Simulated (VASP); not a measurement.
# CdS in VASP: single point with PBE

Aim: the single point of CdS with PBE.

Everything below comes from runs of VASP 6.6.1. Logs are shortened: lines on timing, memory, paths and dates and some standing lists are left out, and cuts for length are marked.

## 1. The cell of the first run

The cell holds a slab with vacuum, 2 atoms: a = 4.261 Å, b = 4.261 Å, c = 15.049 Å, α = 90.00°, β = 90.00°, γ = 120.00°.

## 2. Single point, PBE

INCAR reads:

```
PREC = Accurate
ENCUT = 400
EDIFF = 1E-6
ISMEAR = -1
SIGMA = 0.02
LREAL = False
LASPH = True
NELM = 120
ALGO = Normal
ISIF = 2
LWAVE = False
LCHARG = True
GGA = PE
LELF = True
LVHAR = True
NBANDS = 16
GGA_COMPAT = False
NELMDL = -8
```

KPOINTS reads:

```
regular mesh
0
Gamma
  11 11 1
```

POSCAR reads:

```
CdS
1.0
    4.2611695877      0.0000000000      0.0000000000
   -2.1305847939      3.6902811128      0.0000000000
    0.0000000000      0.0000000000     15.0486612573
Cd S
1 1
Direct
   -0.0032290000     -0.0075890000      0.4982860000
    0.6737480000      0.3372770000      0.4974640000
```

Potentials or basis: VASP PAW PBE potentials, release 64 (Cd, S).

Started as:

```console
$ cat potpaw_PBE.64/Cd/POTCAR potpaw_PBE.64/S/POTCAR > POTCAR
$ mpirun -np 1 vasp_std > vasp.out
```

OUTCAR:

```text
PREC = Accurate
   ENCUT = 400
   EDIFF = 1E-6
   ISMEAR = -1
   LREAL = False
   LASPH = True
   NELM = 120
   ISIF = 2
   GGA = PE
   NELMDL = -8

 ion  position               nearest neighbor table
   1  0.997  0.992  0.498-   2 2.42   2 2.47   2 2.50
   2  0.674  0.337  0.497-   1 2.42   1 2.47   1 2.50

  LATTYP: Found a hexagonal cell.
 ALAT       =     4.2611695877
 C/A-ratio  =     3.5315799917

  Lattice vectors:

 A1 = (   4.2611695877,   0.0000000000,   0.0000000000)
 A2 = (  -2.1305847939,   3.6902811128,   0.0000000000)
 A3 = (   0.0000000000,   0.0000000000,  15.0486612573)

Analysis of symmetry for initial positions (statically):
=====================================================================
 Subroutine PRICEL returns:
 Original cell was already a primitive cell.

 Routine SETGRP: Setting up the symmetry group for a
 hexagonal supercell.

 Subroutine GETGRP returns: Found  1 space group operations
 (whereof  1 operations were pure point group operations)
 out of a pool of 24 trial point group operations.

The static configuration has the point symmetry C_1 .

Analysis of symmetry for dynamics (positions and initial velocities):
=====================================================================
 Subroutine PRICEL returns:
 Original cell was already a primitive cell.

 Routine SETGRP: Setting up the symmetry group for a
 hexagonal supercell.

 Subroutine GETGRP returns: Found  1 space group operations
 (whereof  1 operations were pure point group operations)
 out of a pool of 24 trial point group operations.

The dynamic configuration has the point symmetry C_1 .

 Subroutine INISYM returns: Found  1 space group operations
 (whereof  1 operations are pure point group operations),
 and found     1 'primitive' translations

----------------------------------------------------------------------------------------

                                     Primitive cell

  volume of cell :     236.6389

  direct lattice vectors                    reciprocal lattice vectors
     4.261169588  0.000000000  0.000000000     0.234677353  0.135491033  0.000000000
    -2.130584794  3.690281113  0.000000000     0.000000000  0.270982066  0.000000000
     0.000000000  0.000000000 15.048661257     0.000000000  0.000000000  0.066451094

  length of vectors
     4.261169588  4.261169588 15.048661257     0.270982066  0.270982066  0.066451094

  position of ions in fractional coordinates (direct lattice)
     0.996771000  0.992411000  0.498286000
     0.673748000  0.337277000  0.497464000

  ion indices of the primitive-cell ions
   primitive index   ion index
                 1           1
                 2           2

----------------------------------------------------------------------------------------

 KPOINTS: regular mesh

Automatic generation of k-mesh.
 Grid dimensions read from file:
 generate k-points for:   11   11    1

 Generating k-lattice:

  Cartesian coordinates                     Fractional coordinates (reciprocal lattice)
     0.021334305  0.012317367  0.000000000     0.090909091 -0.000000000  0.000000000
     0.000000000  0.024634733  0.000000000     0.000000000  0.090909091  0.000000000
     0.000000000  0.000000000  0.066451094     0.000000000  0.000000000  1.000000000

  Length of vectors
     0.024634733  0.024634733  0.066451094

  Shift w.r.t. Gamma in fractional coordinates (k-lattice)
     0.000000000  0.000000000  0.000000000

 Subroutine IBZKPT returns following result:
 ===========================================

 Found     61 irreducible k-points:

 Following reciprocal coordinates:
            Coordinates               Weight
  0.000000  0.000000  0.000000      1.000000
  0.090909  0.000000  0.000000      2.000000
  0.000000  0.090909  0.000000      2.000000
 -0.090909  0.090909  0.000000      2.000000
  0.181818  0.000000  0.000000      2.000000
  0.000000  0.181818  0.000000      2.000000
[... 16 lines left out ...]
 -0.181818  0.272727  0.000000      2.000000
  0.090909  0.181818  0.000000      2.000000
 [... further k-points ...]
   k-points           NKPTS =     61   k-points in BZ     NKDIM =     61   number of bands    NBANDS=     16
   number of dos      NEDOS =    301   number of ions     NIONS =      2
   total plane-waves  NPLWV =  76832
   dimension x,y,z NGX =    28 NGY =   28 NGZ =   98
   dimension x,y,z NGXF=    56 NGYF=   56 NGZF=  196
   ions per type =               1   1
   NGX,Y,Z   is equivalent  to a cutoff of  10.92, 10.92, 10.83 a.u.
   NGXF,Y,Z  is equivalent  to a cutoff of  21.85, 21.85, 21.65 a.u.
 SYSTEM =  unknown system
   PREC   = accura    normal or accurate (medium, high low for compatibility)
   ISTART =      0    job   : 0-new  1-cont  2-samecut
   ICHARG =      2    charge: 1-file 2-atom 10-const
   ISPIN  =      1    spin polarized calculation?
   LNONCOLLINEAR =      F non collinear calculations
   LSORBIT =      F    spin-orbit coupling
   LASPH  =      T    aspherical Exc in radial PAW
   ENCUT  =  400.0 eV  29.40 Ry    5.42 a.u.   6.95  6.95 24.54*2*pi/ulx,y,z
   NELM   =    120;   NELMIN=  2; NELMDL= -8     # of ELM steps
   EDIFF  = 0.1E-05   stopping-criterion for ELM
   LREAL  =      F    real-space projection
   EDIFFG = 0.1E-04   stopping-criterion for IOM
   NSW    =      0    number of steps for IOM
   IBRION =     -1    ionic relax: 0-MD 1-quasi-New 2-CG
   NFREE  =      0    steps in history (QN), initial steepest desc. (CG)
   ISIF   =      2    stress and relaxation
   ISYM   =      2    0-nonsym 1-usesym 2-fastsym
   POTIM  = 0.5000    time-step for ionic-motion
   TEBEG  =    0.0;   TEEND  =   0.0 temperature during run
   PSTRESS=    0.0 pullay stress
   NELECT =      18.0000    total number of electrons
   NUPDOWN=      -1.0000    fix difference up-down
   EMIN   =  10.00;   EMAX   =-10.00  energy-range for DOS
   EFERMI =   0.00;   METHOD = LEGACY
   ISMEAR =    -1;   SIGMA  =   0.02  broadening in eV -4-tet -1-fermi 0-gaus
   EFERMI_NEDOS =   21; number of points for ismear=-14 and -15
   IALGO  =     38    algorithm
   IMIX   =      4    mixing-type and parameters
     AMIX     =   0.40;   BMIX     =  1.00
     AMIX_MAG =   1.60;   BMIX_MAG =  1.00
  volume/ion in A,a.u.               =     118.32       798.46
  Fermi-wavevector in a.u.,A,eV,Ry     =   0.693645  1.310798  6.546344  0.481143
  Thomas-Fermi vector in A             =   1.775916
   LORBIT       =      0    0 simple, 1 ext, 2 COOP (PROOUT), +10 PAW based schemes
   GGA     = PE    functional components
   LHFCALC =     F    Hartree Fock is set to
   AEXX    =    0.0000 exact exchange contribution
   IVDW    =     0    specifies the selected vdW correction
   LEPSILON=     F    determine dielectric tensor
   LRPA    =     F    only Hartree local field effects (RPA)
 non-spin polarized calculation
  energy-cutoff  :      400.00
  volume of cell :      236.64
 maximum number of plane-waves:      4328
   NGX = 13   NGY = 13   NGZ = 49

 number of electron      18.0000000 magnetization

 Free energy of the ion-electron system (eV)
  ---------------------------------------------------
  ext. energy  EPLUGINS =         0.00000000
  ---------------------------------------------------
  free energy    TOTEN  =        -5.63736179 eV

  energy without entropy =       -5.63736179  energy(sigma->0) =       -5.63736179

 E-fermi :  -3.9104     XC(G=0):  -2.7189

 val. band max:       -4.3041609801   @ k =   0.0000   0.0000   0.0000
 cond. band min:      -2.7570076444   @ k =   0.0000   0.0000   0.0000
 fundamental gap:      1.5471533358
 Fermi energy:        -3.9104286005

 k-point     1 :       0.0000    0.0000    0.0000
  band No.  band energies     occupation
      1     -15.9922      2.00000
      2     -12.0272      2.00000
      3     -12.0003      2.00000
      4     -11.5145      2.00000
      5     -11.5006      2.00000
      6     -11.2935      2.00000
[... 8 lines left out ...]
     15       2.6955      0.00000
     16       2.7288      0.00000

 k-point     2 :       0.0909    0.0000    0.0000
  band No.  band energies     occupation
      1     -15.9672      2.00000
      2     -12.0102      2.00000
      3     -11.9844      2.00000
      4     -11.5176      2.00000
      5     -11.5077      2.00000
      6     -11.2848      2.00000
[... 8 lines left out ...]
     15       2.7168      0.00000
     16       2.9140      0.00000

 k-point     3 :       0.0000    0.0909    0.0000
  band No.  band energies     occupation
      1     -15.9645      2.00000
      2     -12.0183      2.00000
      3     -11.9777      2.00000
      4     -11.5238      2.00000
      5     -11.5021      2.00000
      6     -11.2846      2.00000
[... 8 lines left out ...]
     15       2.7121      0.00000
     16       2.7378      0.00000

 k-point     4 :      -0.0909    0.0909    0.0000
  band No.  band energies     occupation
      1     -15.9659      2.00000
      2     -12.0177      2.00000
      3     -11.9776      2.00000
      4     -11.5205      2.00000
      5     -11.5051      2.00000
      6     -11.2848      2.00000
[... 8 lines left out ...]
     15       2.7148      0.00000
     16       2.8622      0.00000
[... 324 lines left out ...]
 k-point    22 :      -0.2727    0.1818    0.0000
  band No.  band energies     occupation
      1     -15.8401      2.00000
      2     -11.9614      2.00000
      3     -11.8441      2.00000
      4     -11.5539      2.00000
      5     -11.5199      2.00000
      6     -11.2339      2.00000
[... 8 lines left out ...]
     15       2.7781      0.00000
     16       4.1902      0.00000

 k-point    23 :      -0.1818    0.2727    0.0000
  band No.  band energies     occupation
      1     -15.8305      2.00000
      2     -11.9375      2.00000
      3     -11.8717      2.00000
      4     -11.5642      2.00000
      5     -11.5120      2.00000
      6     -11.2351      2.00000
[... 8 lines left out ...]
     15       2.7689      0.00000
     16       4.1068      0.00000

 k-point    24 :       0.0909    0.1818    0.0000
  band No.  band energies     occupation
      1     -15.8309      2.00000
      2     -11.9507      2.00000
      3     -11.8578      2.00000
      4     -11.5644      2.00000
      5     -11.5118      2.00000
      6     -11.2342      2.00000
[... 8 lines left out ...]
     15       2.7677      0.00000
     16       4.1115      0.00000

 [... further k-points ...]

------------------------ aborting loop because EDIFF is reached ----------------------------------------

  FORCE on cell =-STRESS in cart. coord.  units (eV):
  Direction    XX          YY          ZZ          XY          YZ          ZX
  --------------------------------------------------------------------------------------
  -------------------------------------------------------------------------------------
  Total       -0.5063754      0.2701098     -0.1317418     -0.1537293      0.0040557      0.0015684
  in kB       -3.4284439      1.8287937     -0.8919652     -1.0408331      0.0274595      0.0106187
  external PRESSURE =      -0.8305385 kB  Pullay stress =       0.0000000 kB

 VOLUME and BASIS-vectors are now :
 -----------------------------------------------------------------------------
  energy-cutoff  :      400.00
  volume of cell :      236.64
      direct lattice vectors                 reciprocal lattice vectors
     4.261169588  0.000000000  0.000000000     0.234677353  0.135491033  0.000000000
    -2.130584794  3.690281113  0.000000000     0.000000000  0.270982066  0.000000000
     0.000000000  0.000000000 15.048661257     0.000000000  0.000000000  0.066451094

 POSITION                                       TOTAL-FORCE (eV/Angst)
 -----------------------------------------------------------------------------------
      2.13299      3.66228      7.49854         0.126131      0.346666     -0.002920
      2.15236      1.24465      7.48617        -0.126131     -0.346666      0.002920
 -----------------------------------------------------------------------------------
    total drift:                                0.000265      0.000963     -0.000690

  FREE ENERGIE OF THE ION-ELECTRON SYSTEM (eV)
  ---------------------------------------------------
  free  energy   TOTEN  =        -5.6373617875 eV

  energy  without entropy=       -5.6373617875  energy(sigma->0) =       -5.63736179
```

Wall time 2.5 min (1 thread of Intel Xeon 8481C, shared host); peak memory 0.36 GiB.

Results:

* Free energy: -5.6374 eV
* Largest force: 0.369 eV/Å
* Band gap on the k mesh: 1.55 eV

Forces on the atoms (eV/Å):
```
Cd   0.126  0.347 -0.003
S   -0.126 -0.347  0.003
```

Levels at points of the mesh, in eV from the valence-band top:
```tsv
k point	band 7	band 8	band 9	band 10	band 11	band 12
(0.00, 0.00, 0.00)	-1.23	-0.15	0.00	1.55	5.14	5.23
```

Caveat: there is no dipole correction, which matters where the two faces differ.
